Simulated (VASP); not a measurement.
# GaN (P2_1) in VASP: single point with r2SCAN

Aim: the single point of GaN with r2SCAN.

Everything below comes from runs of VASP 6.6.1. Logs are shortened: lines on timing, memory, paths and dates and some standing lists are left out, and cuts for length are marked.

**1. The cell of the first run**

It takes space group P2_1 (No. 4, monoclinic). The conventional cell has a = 3.180 Å, b = 5.166 Å, c = 3.180 Å, α = 90.00°, β = 120.00°, γ = 90.00°. Within 2.6 Å of Ga (site symmetry 1) lie 4 N at 1.93 to 1.96 Å. Within 2.6 Å of N (site symmetry 1) lie 4 Ga at 1.93 to 1.96 Å.

**2. Single point, r2SCAN (atoms displaced along a vibrational mode)**

File POSCAR:

```
GaN
1.0
    3.1799996605      0.0000000000      0.0000000000
   -1.5899998303      2.7539604900      0.0000000000
    0.0000000000      0.0000000000      5.1660000000
Ga N
2 2
Direct
    0.2912444582      0.6358554716      0.0000000000
    0.7087555418      0.3641445284      0.5000000000
    0.3673854495      0.6915945458      0.3750000000
    0.6326145505      0.3084054542      0.8750000000
```

File INCAR.step1:

```
SYSTEM = GaN
PREC = Accurate
ENCUT = 520
ISMEAR = 0
SIGMA = 0.05
LREAL = .False.
LASPH = .True.
NELM = 80
NBANDS = 26
GGA = PE
ALGO = Normal
EDIFF = 1E-4
LWAVE = .True.
LCHARG = .False.
```

File INCAR.step2:

```
SYSTEM = GaN
PREC = Accurate
ENCUT = 520
EDIFF = 1E-6
ISMEAR = 0
SIGMA = 0.05
LREAL = .False.
LASPH = .True.
NELM = 80
ALGO = Normal
ISIF = 2
LWAVE = .False.
LCHARG = .False.
METAGGA = R2SCAN
LMIXTAU = .True.
NBANDS = 26
ISTART = 1
```

File KPOINTS:

```
Automatic mesh
0
Gamma
  12 12 6
  0 0 0
```

Potentials or basis: VASP PAW PBE potentials, release 64 (Ga_d, N).

Launch:

```sh
$ cat potpaw_PBE.64/Ga_d/POTCAR potpaw_PBE.64/N/POTCAR > POTCAR
$ cp INCAR.step1 INCAR
$ mpirun -np 1 vasp_std > vasp.out
$ cp INCAR.step2 INCAR
$ mpirun -np 1 vasp_std > vasp.out
```

OUTCAR:

```text
SYSTEM = GaN
   PREC = Accurate
   ENCUT = 520
   EDIFF = 1E-6
   ISMEAR = 0
   LREAL = .False.
   LASPH = .True.
   NELM = 80
   ISIF = 2
   METAGGA = R2SCAN
   ISTART = 1

 ion  position               nearest neighbor table
   1  0.291  0.636  0.000-   4 1.93   3 1.95   4 1.95   4 1.96
   2  0.709  0.364  0.500-   3 1.93   4 1.95   3 1.95   3 1.96
   3  0.367  0.692  0.375-   2 1.93   1 1.95   2 1.95   2 1.96
   4  0.633  0.308  0.875-   1 1.93   2 1.95   1 1.95   1 1.96

  LATTYP: Found a hexagonal cell.
 ALAT       =     3.1799996605
 C/A-ratio  =     1.6245284753

  Lattice vectors:

 A1 = (   3.1799996605,   0.0000000000,   0.0000000000)
 A2 = (  -1.5899998303,   2.7539604900,   0.0000000000)
 A3 = (   0.0000000000,   0.0000000000,   5.1660000000)

Analysis of symmetry for initial positions (statically):
=====================================================================
 Subroutine PRICEL returns:
 Original cell was already a primitive cell.

 Routine SETGRP: Setting up the symmetry group for a
 hexagonal supercell.

 Subroutine GETGRP returns: Found  2 space group operations
 (whereof  1 operations were pure point group operations)
 out of a pool of 24 trial point group operations.

The static configuration has the point symmetry C_1 .
 The point group associated with its full space group is C_2 .

Analysis of symmetry for dynamics (positions and initial velocities):
=====================================================================
 Subroutine PRICEL returns:
 Original cell was already a primitive cell.

 Routine SETGRP: Setting up the symmetry group for a
 hexagonal supercell.

 Subroutine GETGRP returns: Found  2 space group operations
 (whereof  1 operations were pure point group operations)
 out of a pool of 24 trial point group operations.

The dynamic configuration has the point symmetry C_1 .
 The point group associated with its full space group is C_2 .

 Subroutine INISYM returns: Found  2 space group operations
 (whereof  1 operations are pure point group operations),
 and found     1 'primitive' translations

----------------------------------------------------------------------------------------

                                     Primitive cell

  volume of cell :      45.2417

  direct lattice vectors                    reciprocal lattice vectors
     3.179999661  0.000000000  0.000000000     0.314465442  0.181556708  0.000000000
    -1.589999830  2.753960490  0.000000000     0.000000000  0.363113416  0.000000000
     0.000000000  0.000000000  5.166000000     0.000000000  0.000000000  0.193573364

  length of vectors
     3.179999661  3.179999661  5.166000000     0.363113416  0.363113416  0.193573364

  position of ions in fractional coordinates (direct lattice)
     0.291244458  0.635855472  0.000000000
     0.708755542  0.364144528  0.500000000
     0.367385449  0.691594546  0.375000000
     0.632614551  0.308405454  0.875000000

  ion indices of the primitive-cell ions
   primitive index   ion index
                 1           1
                 2           2
                 3           3
                 4           4

----------------------------------------------------------------------------------------

 KPOINTS: Automatic mesh

Automatic generation of k-mesh.
 Grid dimensions read from file:
 generate k-points for:   12   12    6

 Generating k-lattice:

  Cartesian coordinates                     Fractional coordinates (reciprocal lattice)
     0.026205454  0.015129726  0.000000000     0.083333333  0.000000000  0.000000000
     0.000000000  0.030259451  0.000000000     0.000000000  0.083333333  0.000000000
     0.000000000  0.000000000  0.032262227     0.000000000  0.000000000  0.166666667

  Length of vectors
     0.030259451  0.030259451  0.032262227

  Shift w.r.t. Gamma in fractional coordinates (k-lattice)
     0.000000000  0.000000000  0.000000000

 Subroutine IBZKPT returns following result:
 ===========================================

 Found    296 irreducible k-points:

 Following reciprocal coordinates:
            Coordinates               Weight
  0.000000  0.000000  0.000000      1.000000
  0.083333  0.000000  0.000000      2.000000
  0.000000  0.083333  0.000000      2.000000
 -0.083333  0.083333  0.000000      2.000000
  0.166667  0.000000  0.000000      2.000000
  0.000000  0.166667  0.000000      2.000000
[... 16 lines left out ...]
  0.166667  0.083333  0.000000      2.000000
 -0.083333  0.250000  0.000000      2.000000
 [... further k-points ...]
   k-points           NKPTS =    296   k-points in BZ     NKDIM =    296   number of bands    NBANDS=     26
   number of dos      NEDOS =    301   number of ions     NIONS =      4
   total plane-waves  NPLWV =  23040
   dimension x,y,z NGX =    24 NGY =   24 NGZ =   40
   dimension x,y,z NGXF=    48 NGYF=   48 NGZF=   80
   ions per type =               2   2
   NGX,Y,Z   is equivalent  to a cutoff of  12.55, 12.55, 12.87 a.u.
   NGXF,Y,Z  is equivalent  to a cutoff of  25.09, 25.09, 25.74 a.u.
 SYSTEM =  GaN
   PREC   = accura    normal or accurate (medium, high low for compatibility)
   ISTART =      1    job   : 0-new  1-cont  2-samecut
   ICHARG =      0    charge: 1-file 2-atom 10-const
   ISPIN  =      1    spin polarized calculation?
   LNONCOLLINEAR =      F non collinear calculations
   LSORBIT =      F    spin-orbit coupling
   LASPH  =      T    aspherical Exc in radial PAW
   ENCUT  =  520.0 eV  38.22 Ry    6.18 a.u.   5.91  5.91  9.61*2*pi/ulx,y,z
   NELM   =     80;   NELMIN=  2; NELMDL=  0     # of ELM steps
   EDIFF  = 0.1E-05   stopping-criterion for ELM
   LREAL  =      F    real-space projection
   EDIFFG = 0.1E-04   stopping-criterion for IOM
   NSW    =      0    number of steps for IOM
   IBRION =     -1    ionic relax: 0-MD 1-quasi-New 2-CG
   NFREE  =      0    steps in history (QN), initial steepest desc. (CG)
   ISIF   =      2    stress and relaxation
   ISYM   =      2    0-nonsym 1-usesym 2-fastsym
   POTIM  = 0.5000    time-step for ionic-motion
   TEBEG  =    0.0;   TEEND  =   0.0 temperature during run
   PSTRESS=    0.0 pullay stress
   NELECT =      36.0000    total number of electrons
   NUPDOWN=      -1.0000    fix difference up-down
   EMIN   =  10.00;   EMAX   =-10.00  energy-range for DOS
   EFERMI =   0.00;   METHOD = LEGACY
   ISMEAR =     0;   SIGMA  =   0.05  broadening in eV -4-tet -1-fermi 0-gaus
   EFERMI_NEDOS =   21; number of points for ismear=-14 and -15
   IALGO  =     38    algorithm
   IMIX   =      4    mixing-type and parameters
     AMIX     =   0.40;   BMIX     =  1.00
     AMIX_MAG =   1.60;   BMIX_MAG =  1.00
  volume/ion in A,a.u.               =      11.31        76.33
  Fermi-wavevector in a.u.,A,eV,Ry     =   1.517036  2.866783 31.312431  2.301399
  Thomas-Fermi vector in A             =   2.626346
   LORBIT       =      0    0 simple, 1 ext, 2 COOP (PROOUT), +10 PAW based schemes
   METAGGA = R2SCAN    functional components
   LHFCALC =     F    Hartree Fock is set to
   AEXX    =    0.0000 exact exchange contribution
   IVDW    =     0    specifies the selected vdW correction
   LEPSILON=     F    determine dielectric tensor
   LRPA    =     F    only Hartree local field effects (RPA)
 non-spin polarized calculation
 Gauss-broadening in eV      SIGMA  =   0.05
  energy-cutoff  :      520.00
  volume of cell :       45.24
 maximum number of plane-waves:      1236
   NGX = 11   NGY = 11   NGZ = 19

 number of electron      35.9999998 magnetization

 Free energy of the ion-electron system (eV)
  ---------------------------------------------------
  ext. energy  EPLUGINS =         0.00000000
  ---------------------------------------------------
  free energy    TOTEN  =       -43.73307738 eV

  energy without entropy =      -43.73307738  energy(sigma->0) =      -43.73307738

 E-fermi :   5.5177     XC(G=0): -12.7014

 val. band max:        5.2598336576   @ k =   0.0000   0.0000   0.0000
 cond. band min:       7.4937490599   @ k =   0.0000   0.0000   0.0000
 fundamental gap:      2.2339154024
 Fermi energy:         5.5176826713

 k-point     1 :       0.0000    0.0000    0.0000
  band No.  band energies     occupation
      1     -11.6917      2.00000
      2     -10.6451      2.00000
      3      -8.7066      2.00000
      4      -8.6819      2.00000
      5      -8.6529      2.00000
      6      -8.6113      2.00000
[... 18 lines left out ...]
     25      17.4198      0.00000
     26      18.0237      0.00000

 k-point     2 :       0.0833    0.0000    0.0000
  band No.  band energies     occupation
      1     -11.6208      2.00000
      2     -10.6250      2.00000
      3      -8.6993      2.00000
      4      -8.6610      2.00000
      5      -8.6422      2.00000
      6      -8.5965      2.00000
[... 18 lines left out ...]
     25      17.1193      0.00000
     26      18.1210      0.00000

 k-point     3 :       0.0000    0.0833    0.0000
  band No.  band energies     occupation
      1     -11.6222      2.00000
      2     -10.6259      2.00000
      3      -8.6944      2.00000
      4      -8.6704      2.00000
      5      -8.6351      2.00000
      6      -8.6021      2.00000
[... 18 lines left out ...]
     25      17.5726      0.00000
     26      17.7822      0.00000

 k-point     4 :      -0.0833    0.0833    0.0000
  band No.  band energies     occupation
      1     -11.6220      2.00000
      2     -10.6253      2.00000
      3      -8.6957      2.00000
      4      -8.6685      2.00000
      5      -8.6384      2.00000
      6      -8.6007      2.00000
[... 18 lines left out ...]
     25      17.3952      0.00000
     26      17.8944      0.00000
[... 496 lines left out ...]
      1     -11.4888      2.00000
      2     -10.5897      2.00000
      3      -8.6805      2.00000
      4      -8.6332      2.00000
      5      -8.6097      2.00000
      6      -8.5732      2.00000
[... 18 lines left out ...]
     25      17.0676      0.00000
     26      18.0967      0.00000

 k-point    23 :       0.1667    0.0833    0.0000
  band No.  band energies     occupation
      1     -11.2578      2.00000
      2     -10.5396      2.00000
      3      -8.6455      2.00000
      4      -8.6132      2.00000
      5      -8.5428      2.00000
      6      -8.5286      2.00000
[... 18 lines left out ...]
     25      17.2365      0.00000
     26      18.6651      0.00000

 k-point    24 :      -0.0833    0.2500    0.0000
  band No.  band energies     occupation
      1     -11.2673      2.00000
      2     -10.5423      2.00000
      3      -8.6374      2.00000
      4      -8.6301      2.00000
      5      -8.5605      2.00000
      6      -8.5406      2.00000
[... 18 lines left out ...]
     25      17.3234      0.00000
     26      18.6155      0.00000

 [... further k-points ...]

------------------------ aborting loop because EDIFF is reached ----------------------------------------

  FORCE on cell =-STRESS in cart. coord.  units (eV):
  Direction    XX          YY          ZZ          XY          YZ          ZX
  --------------------------------------------------------------------------------------
  -------------------------------------------------------------------------------------
  Total        0.3953191      0.2681820      0.8516453     -0.0374282      0.0000000      0.0000000
  in kB       13.9997138      9.4973176     30.1599189     -1.3254701      0.0000000      0.0000000
  external PRESSURE =      17.8856501 kB  Pullay stress =       0.0000000 kB

 VOLUME and BASIS-vectors are now :
 -----------------------------------------------------------------------------
  energy-cutoff  :      520.00
  volume of cell :       45.24
      direct lattice vectors                 reciprocal lattice vectors
     3.179999661  0.000000000  0.000000000     0.314465442  0.181556708  0.000000000
    -1.589999830  2.753960490  0.000000000     0.000000000  0.363113416  0.000000000
     0.000000000  0.000000000  5.166000000     0.000000000  0.000000000  0.193573364

 POSITION                                       TOTAL-FORCE (eV/Angst)
 -----------------------------------------------------------------------------------
     -0.08485      1.75112      0.00000         0.478418      0.430580     -0.042851
      1.67485      1.00284      2.58300        -0.478418     -0.430580     -0.042851
      0.06865      1.90462      1.93725        -0.041737     -0.067155      0.042851
      1.52135      0.84934      4.52025         0.041737      0.067155      0.042851
 -----------------------------------------------------------------------------------
    total drift:                                0.000002      0.000004      0.019032

  FREE ENERGIE OF THE ION-ELECTRON SYSTEM (eV)
  ---------------------------------------------------
  free  energy   TOTEN  =       -43.7330773768 eV

  energy  without entropy=      -43.7330773768  energy(sigma->0) =      -43.73307738
```

It took 14 min on 1 thread of AMD EPYC 9R14 (Zen 4), shared host; peak memory 0.36 GiB.

Results:

| Property | Result |
| --- | --- |
| Free energy | -43.7331 eV |
| Pressure | 1.8 GPa |
| Largest force | 0.645 eV/Å |
| Band gap on the k mesh | 2.23 eV |

Forces on the atoms (eV/Å):
```
Ga   0.478  0.431 -0.043
Ga  -0.478 -0.431 -0.043
N   -0.042 -0.067  0.043
N    0.042  0.067  0.043
```

Levels at points of the mesh, in eV from the valence-band top:
| k point | band 14 | band 15 | band 16 | band 17 | band 18 | band 19 | band 20 | band 21 | band 22 | band 23 |
| --- | --- | --- | --- | --- | --- | --- | --- | --- | --- | --- |
| (0.00, 0.00, 0.00) | -1.20 | -1.11 | -0.23 | -0.11 | 0.00 | 2.23 | 4.75 | 9.59 | 10.06 | 11.27 |
| (0.50, 0.00, 0.00) | -5.30 | -4.44 | -2.91 | -2.21 | -1.09 | 5.54 | 5.75 | 6.08 | 9.04 | 10.91 |
| (0.00, 0.50, 0.00) | -5.66 | -4.36 | -2.94 | -2.44 | -1.16 | 5.30 | 6.03 | 7.04 | 9.25 | 10.19 |
| (0.50, 0.50, 0.00) | -5.56 | -4.41 | -2.90 | -2.37 | -1.18 | 5.43 | 5.97 | 6.67 | 9.24 | 10.17 |
| (0.00, 0.00, 0.50) | -4.03 | -0.72 | -0.72 | -0.58 | -0.58 | 4.66 | 4.66 | 9.07 | 9.07 | 10.93 |
| (0.50, 0.00, 0.50) | -6.86 | -2.23 | -2.23 | -2.06 | -2.06 | 5.04 | 5.04 | 8.06 | 8.06 | 11.10 |
| (0.00, 0.50, 0.50) | -6.85 | -2.20 | -2.20 | -1.84 | -1.84 | 4.59 | 4.59 | 8.49 | 8.49 | 10.45 |
| (0.50, 0.50, 0.50) | -6.84 | -2.26 | -2.26 | -1.85 | -1.85 | 4.67 | 4.67 | 8.43 | 8.43 | 10.55 |

Caveat: the cell differs from its parent crystal (atoms displaced along a vibrational mode); the PAW data sets were made with another functional, which shifts forces and pressure a little.
